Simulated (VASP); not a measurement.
# Rh (P6_3/mmc) in VASP: single point with PBEsol

Aim: the single point of Rh with PBEsol.

Program: VASP 6.6.1. These are calculated values, not measurements. Logs are shortened: lines on timing, memory, paths and dates and some standing lists are left out, and cuts for length are marked.

### Step 1. The cell of the first run

It takes space group P6_3/mmc (No. 194, hexagonal). Conventional cell: a = 2.676 Å, b = 2.676 Å, c = 8.726 Å, α = 90.00°, β = 90.00°, γ = 120.00°. Within 3.5 Å of Rh (site symmetry -3m) lie 12 Rh at 2.67 to 2.68 Å. Within 3.5 Å of Rh (site symmetry -6m2) lie 12 Rh at 2.67 to 2.68 Å.

This isn't the form of Rh at room conditions, which is fcc.

### Step 2. Single point, PBEsol

Contents of INCAR:

```
SYSTEM = Rh
PREC     = Accurate       ! precision mode
ENCUT    = 520            ! plane-wave cutoff, eV
EDIFF    = 1E-7           ! SCF threshold, eV
ISMEAR   = 0              ! smearing method
SIGMA    = 0.1            ! smearing width, eV
LREAL    = .False.        ! projectors in reciprocal space
LASPH    = .True.         ! aspherical terms in the spheres
NELM     = 80             ! most SCF steps
ALGO     = Fast           ! electronic algorithm
ISIF     = 2              ! what is computed and relaxed
LWAVE    = .False.        ! write WAVECAR
LCHARG   = .True.         ! write CHGCAR
GGA      = PS             ! functional
LELF     = .True.         ! ELF
LVHAR    = .True.       
NBANDS   = 38             ! bands
```

Contents of KPOINTS:

```
regular mesh
0
Gamma
  18 18 6
  0 0 0
```

Contents of POSCAR:

```
Rh
1.0
    2.6756359008      0.0000000000      0.0000000000
   -1.3378179504      2.3171686613      0.0000000000
    0.0000000000      0.0000000000      8.7259820894
Rh
4
Direct
    0.0000000000      0.0000000000      0.0000000000
    0.3333333333      0.6666666667      0.2500000000
    0.0000000000      0.0000000000      0.5000000000
    0.6666666667      0.3333333333      0.7500000000
```

Potentials or basis: VASP PAW PBE potentials, release 64 (Rh_pv).

On the command line:

```bash
> cat potpaw_PBE.64/Rh_pv/POTCAR > POTCAR
> mpirun -np 1 vasp_std > vasp.out
```

OUTCAR:

```text
SYSTEM = Rh
   PREC = Accurate
   ENCUT = 520
   EDIFF = 1E-7
   ISMEAR = 0
   LREAL = .False.
   LASPH = .True.
   NELM = 80
   ISIF = 2
   GGA = PS

 ion  position               nearest neighbor table
   1  0.000  0.000  0.000-   2 2.67   4 2.67   2 2.67   4 2.67   4 2.67   2 2.67
   2  0.333  0.667  0.250-   1 2.67   3 2.67   1 2.67   3 2.67   1 2.67   3 2.67
   3  0.000  0.000  0.500-   2 2.67   4 2.67   2 2.67   4 2.67   4 2.67   2 2.67
   4  0.667  0.333  0.750-   1 2.67   3 2.67   1 2.67   3 2.67   1 2.67   3 2.67

  LATTYP: Found a hexagonal cell.
 ALAT       =     2.6756359008
 C/A-ratio  =     3.2612741094

  Lattice vectors:

 A1 = (   2.6756359008,   0.0000000000,   0.0000000000)
 A2 = (  -1.3378179504,   2.3171686613,   0.0000000000)
 A3 = (   0.0000000000,   0.0000000000,   8.7259820894)

Analysis of symmetry for initial positions (statically):
=====================================================================
 Subroutine PRICEL returns:
 Original cell was already a primitive cell.

 Routine SETGRP: Setting up the symmetry group for a
 hexagonal supercell.

 Subroutine GETGRP returns: Found 24 space group operations
 (whereof 12 operations were pure point group operations)
 out of a pool of 24 trial point group operations.

The static configuration has the point symmetry D_3d.
 The point group associated with its full space group is D_6h.

Analysis of symmetry for dynamics (positions and initial velocities):
=====================================================================
 Subroutine PRICEL returns:
 Original cell was already a primitive cell.

 Routine SETGRP: Setting up the symmetry group for a
 hexagonal supercell.

 Subroutine GETGRP returns: Found 24 space group operations
 (whereof 12 operations were pure point group operations)
 out of a pool of 24 trial point group operations.

The dynamic configuration has the point symmetry D_3d.
 The point group associated with its full space group is D_6h.

 Subroutine INISYM returns: Found 24 space group operations
 (whereof 12 operations are pure point group operations),
 and found     1 'primitive' translations

----------------------------------------------------------------------------------------

                                     Primitive cell

  volume of cell :      54.1002

  direct lattice vectors                    reciprocal lattice vectors
     2.675635901  0.000000000  0.000000000     0.373742930  0.215780581  0.000000000
    -1.337817950  2.317168661  0.000000000     0.000000000  0.431561162  0.000000000
     0.000000000  0.000000000  8.725982089     0.000000000  0.000000000  0.114600281

  length of vectors
     2.675635901  2.675635901  8.725982089     0.431561162  0.431561162  0.114600281

  position of ions in fractional coordinates (direct lattice)
     0.000000000  0.000000000  0.000000000
     0.333333333  0.666666667  0.250000000
     0.000000000  0.000000000  0.500000000
     0.666666667  0.333333333  0.750000000

  ion indices of the primitive-cell ions
   primitive index   ion index
                 1           1
                 2           2
                 3           3
                 4           4

----------------------------------------------------------------------------------------

 KPOINTS: regular mesh

Automatic generation of k-mesh.
 Grid dimensions read from file:
 generate k-points for:   18   18    6

 Generating k-lattice:

  Cartesian coordinates                     Fractional coordinates (reciprocal lattice)
     0.020763496  0.011987810  0.000000000     0.055555556  0.000000000  0.000000000
     0.000000000  0.023975620  0.000000000     0.000000000  0.055555556  0.000000000
     0.000000000  0.000000000  0.019100047     0.000000000  0.000000000  0.166666667

  Length of vectors
     0.023975620  0.023975620  0.019100047

  Shift w.r.t. Gamma in fractional coordinates (k-lattice)
     0.000000000  0.000000000  0.000000000

 Subroutine IBZKPT returns following result:
 ===========================================

 Found    148 irreducible k-points:

 Following reciprocal coordinates:
            Coordinates               Weight
  0.000000  0.000000  0.000000      1.000000
  0.055556 -0.000000  0.000000      6.000000
  0.111111 -0.000000  0.000000      6.000000
  0.166667 -0.000000  0.000000      6.000000
  0.222222 -0.000000  0.000000      6.000000
  0.277778 -0.000000  0.000000      6.000000
[... 16 lines left out ...]
  0.333333  0.111111  0.000000     12.000000
  0.388889  0.111111  0.000000     12.000000
 [... further k-points ...]
   k-points           NKPTS =    148   k-points in BZ     NKDIM =    148   number of bands    NBANDS=     38
   number of dos      NEDOS =    301   number of ions     NIONS =      4
   total plane-waves  NPLWV =  28000
   dimension x,y,z NGX =    20 NGY =   20 NGZ =   70
   dimension x,y,z NGXF=    40 NGYF=   40 NGZF=  140
   ions per type =               4
   NGX,Y,Z   is equivalent  to a cutoff of  12.43, 12.43, 13.34 a.u.
   NGXF,Y,Z  is equivalent  to a cutoff of  24.85, 24.85, 26.67 a.u.
 SYSTEM =  Rh
   PREC   = accura    normal or accurate (medium, high low for compatibility)
   ISTART =      0    job   : 0-new  1-cont  2-samecut
   ICHARG =      2    charge: 1-file 2-atom 10-const
   ISPIN  =      1    spin polarized calculation?
   LNONCOLLINEAR =      F non collinear calculations
   LSORBIT =      F    spin-orbit coupling
   LASPH  =      T    aspherical Exc in radial PAW
   ENCUT  =  520.0 eV  38.22 Ry    6.18 a.u.   4.97  4.97 16.22*2*pi/ulx,y,z
   NELM   =     80;   NELMIN=  2; NELMDL= -5     # of ELM steps
   EDIFF  = 0.1E-06   stopping-criterion for ELM
   LREAL  =      F    real-space projection
   EDIFFG = 0.1E-05   stopping-criterion for IOM
   NSW    =      0    number of steps for IOM
   IBRION =     -1    ionic relax: 0-MD 1-quasi-New 2-CG
   NFREE  =      0    steps in history (QN), initial steepest desc. (CG)
   ISIF   =      2    stress and relaxation
   ISYM   =      2    0-nonsym 1-usesym 2-fastsym
   POTIM  = 0.5000    time-step for ionic-motion
   TEBEG  =    0.0;   TEEND  =   0.0 temperature during run
   PSTRESS=    0.0 pullay stress
   NELECT =      60.0000    total number of electrons
   NUPDOWN=      -1.0000    fix difference up-down
   EMIN   =  10.00;   EMAX   =-10.00  energy-range for DOS
   EFERMI =   0.00;   METHOD = LEGACY
   ISMEAR =     0;   SIGMA  =   0.10  broadening in eV -4-tet -1-fermi 0-gaus
   EFERMI_NEDOS =   21; number of points for ismear=-14 and -15
   IALGO  =     68    algorithm
   IMIX   =      4    mixing-type and parameters
     AMIX     =   0.40;   BMIX     =  1.00
     AMIX_MAG =   1.60;   BMIX_MAG =  1.00
  volume/ion in A,a.u.               =      13.53        91.27
  Fermi-wavevector in a.u.,A,eV,Ry     =   1.694568  3.202269 39.069941  2.871560
  Thomas-Fermi vector in A             =   2.775769
   LORBIT       =      0    0 simple, 1 ext, 2 COOP (PROOUT), +10 PAW based schemes
   GGA     = PS    functional components
   LHFCALC =     F    Hartree Fock is set to
   AEXX    =    0.0000 exact exchange contribution
   IVDW    =     0    specifies the selected vdW correction
   LEPSILON=     F    determine dielectric tensor
   LRPA    =     F    only Hartree local field effects (RPA)
 non-spin polarized calculation
 RMM-DIIS sequential band-by-band and
 Gauss-broadening in eV      SIGMA  =   0.10
  energy-cutoff  :      520.00
  volume of cell :       54.10
 maximum number of plane-waves:      1493
 NGX is ok and might be reduce to    20
   NGX =  9   NGY =  9   NGZ = 33

 number of electron      59.9999997 magnetization

 Free energy of the ion-electron system (eV)
  ---------------------------------------------------
  ext. energy  EPLUGINS =         0.00000000
  ---------------------------------------------------
  free energy    TOTEN  =       -32.48525670 eV

  energy without entropy =      -32.45684232  energy(sigma->0) =      -32.47104951

 E-fermi :  12.0892     XC(G=0): -14.3237

 val. band max:       12.0820137991   @ k =   0.2222   0.1667   0.3333
 cond. band min:      12.0964374911   @ k =   0.2778   0.1111   0.0000
 fundamental gap:      0.0144236920
 Fermi energy:        12.0891840908

 k-point     1 :       0.0000    0.0000    0.0000
  band No.  band energies     occupation
      1     -35.0801      2.00000
      2     -34.7006      2.00000
      3     -34.6923      2.00000
      4     -34.4073      2.00000
      5     -34.4073      2.00000
      6     -34.3644      2.00000
[... 30 lines left out ...]
     37      20.8045      0.00000
     38      26.4970      0.00000

 k-point     2 :       0.0556   -0.0000    0.0000
  band No.  band energies     occupation
      1     -35.0724      2.00000
      2     -34.7023      2.00000
      3     -34.6945      2.00000
      4     -34.4252      2.00000
      5     -34.4130      2.00000
      6     -34.3780      2.00000
[... 30 lines left out ...]
     37      20.7846      0.00000
     38      26.6307      0.00000

 k-point     3 :       0.1111   -0.0000    0.0000
  band No.  band energies     occupation
      1     -35.0500      2.00000
      2     -34.7095      2.00000
      3     -34.7037      2.00000
      4     -34.4757      2.00000
      5     -34.4293      2.00000
      6     -34.4161      2.00000
[... 30 lines left out ...]
     37      20.7302      0.00000
     38      26.9753      0.00000

 k-point     4 :       0.1667   -0.0000    0.0000
  band No.  band energies     occupation
      1     -35.0146      2.00000
      2     -34.7285      2.00000
      3     -34.7284      2.00000
      4     -34.5507      2.00000
      5     -34.4759      2.00000
      6     -34.4538      2.00000
[... 30 lines left out ...]
     37      20.6593      0.00000
     38      27.3172      0.00000
[... 703 lines left out ...]
      4     -34.8124      2.00000
      5     -34.7789      2.00000
      6     -34.5826      2.00000
[... 30 lines left out ...]
     37      20.8367      0.00000
     38      22.9425      0.00000

 k-point    23 :       0.3333    0.1111    0.0000
  band No.  band energies     occupation
      1     -34.9941      2.00000
      2     -34.9686      2.00000
      3     -34.8765      2.00000
      4     -34.8405      2.00000
      5     -34.7655      2.00000
      6     -34.6038      2.00000
[... 30 lines left out ...]
     37      21.6150      0.00000
     38      21.9178      0.00000

 k-point    24 :       0.3889    0.1111    0.0000
  band No.  band energies     occupation
      1     -35.0357      2.00000
      2     -35.0047      2.00000
      3     -34.9191      2.00000
      4     -34.8791      2.00000
      5     -34.7076      2.00000
      6     -34.6188      2.00000
[... 30 lines left out ...]
     37      21.6449      0.00000
     38      21.6837      0.00000

 [... further k-points ...]

------------------------ aborting loop because EDIFF is reached ----------------------------------------

  FORCE on cell =-STRESS in cart. coord.  units (eV):
  Direction    XX          YY          ZZ          XY          YZ          ZX
  --------------------------------------------------------------------------------------
  -------------------------------------------------------------------------------------
  Total       -0.0249799     -0.0249799     -0.0197045      0.0000000      0.0000000      0.0000000
  in kB       -0.7397798     -0.7397798     -0.5835489      0.0000000      0.0000000      0.0000000
  external PRESSURE =      -0.6877028 kB  Pullay stress =       0.0000000 kB

 VOLUME and BASIS-vectors are now :
 -----------------------------------------------------------------------------
  energy-cutoff  :      520.00
  volume of cell :       54.10
      direct lattice vectors                 reciprocal lattice vectors
     2.675635901  0.000000000  0.000000000     0.373742930  0.215780581  0.000000000
    -1.337817950  2.317168661  0.000000000     0.000000000  0.431561162  0.000000000
     0.000000000  0.000000000  8.725982089     0.000000000  0.000000000  0.114600281

 POSITION                                       TOTAL-FORCE (eV/Angst)
 -----------------------------------------------------------------------------------
      0.00000      0.00000      0.00000         0.000000      0.000000      0.000000
     -0.00000      1.54478      2.18150        -0.000000      0.000000     -0.000000
      0.00000      0.00000      4.36299         0.000000      0.000000      0.000000
      1.33782      0.77239      6.54449         0.000000     -0.000000      0.000000
 -----------------------------------------------------------------------------------
    total drift:                                0.000000     -0.000000      0.000000

  FREE ENERGIE OF THE ION-ELECTRON SYSTEM (eV)
  ---------------------------------------------------
  free  energy   TOTEN  =       -32.4852566995 eV

  energy  without entropy=      -32.4568423178  energy(sigma->0) =      -32.47104951
```

Run time: 2.5 min. Hardware: 1 thread of Intel Xeon 6975P-C (Granite Rapids), shared host; peak memory 0.32 GiB.

Results:

```
Free energy            : -32.4853 eV
Pressure               : -0.1 GPa
Band gap on the k mesh : zero (bands 30 and 31 overlap by 2.06 eV)
```

Levels at points of the mesh, in eV from the Fermi level:
| k point | band 28 | band 29 | band 30 | band 31 | band 32 | band 33 |
| --- | --- | --- | --- | --- | --- | --- |
| (0.00, 0.00, 0.00) | -1.49 | -1.49 | -0.89 | -0.89 | -0.36 | -0.36 |
| (0.50, 0.00, 0.00) | 0.62 | 0.67 | 0.85 | 0.86 | 0.89 | 1.15 |
| (0.00, 0.00, 0.50) | -1.23 | -1.17 | -1.17 | -1.17 | -1.17 | 0.08 |
| (0.50, 0.00, 0.50) | -0.12 | 0.60 | 0.60 | 0.83 | 0.83 | 2.87 |

Caveat: the PAW data sets were made with another functional, which shifts forces and pressure a little.
